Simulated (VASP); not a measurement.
Wanted: the native input for a VASP 6.6.1 run.

* Task: single point
* Functional: PBE
* Potentials or basis: VASP PAW PBE potentials, release 64 (Ti_sv, O)
* Cutoff: 520 eV
* k mesh: 10 × 10 × 10
* Occupations: fermi-dirac, width 0.02 eV
* Spin: no spin polarisation
* Dipole correction: no
* Further INCAR settings: ALGO = Normal; EDIFF = 1e-07; NBANDS = 33

The structure of TiO2 lies in POSCAR:

```
TiO2
1.0
   -1.9077877987      1.9077877987      4.7253096290
    1.9077877987     -1.9077877987      4.7253096290
    1.9077877987      1.9077877987     -4.7253096290
Ti O
2 4
Direct
    0.7500000000      0.2500000000      0.5000000000
    0.0000000000      0.0000000000      0.0000000000
    0.5410001623      0.0410001623      0.5000000000
    0.7910001623      0.7910001623      0.0000000000
    0.2089998377      0.2089998377      0.0000000000
    0.9589998377      0.4589998377      0.5000000000
```

This cell differs from its parent crystal: epitaxial xy strain +1.0%.

The input as run:

INCAR

```
ALGO = Normal
EDIFF = 1E-7
ENCUT = 520
GGA = PE
ISIF = 2
ISMEAR = -1
LASPH = True
LCHARG = True
LELF = True
LREAL = False
LVHAR = True
LWAVE = False
NBANDS = 33
NELM = 100
PREC = Accurate
SIGMA = 0.02
```

KPOINTS

```
k-points
0
Gamma
  10 10 10
```

Potentials or basis: VASP PAW PBE potentials, release 64 (Ti_sv, O).

Run with:

```console
$ cat potpaw_PBE.64/Ti_sv/POTCAR potpaw_PBE.64/O/POTCAR > POTCAR
$ mpirun -np 1 vasp_std > vasp.out
```

It gave:

| Quantity | Value |
| --- | --- |
| Pressure | 3.4 GPa |
| Largest force | 0.127 eV/Å |
| Band gap on the k mesh | 2.05 eV (least direct gap 2.40 eV) |

Caveat: the cell differs from its parent crystal (epitaxial xy strain +1.0%); the cell stands under pressure.

It took 13 min on 1 thread of Intel Xeon 8259CL, on a shared host, peak memory 0.36 GiB.
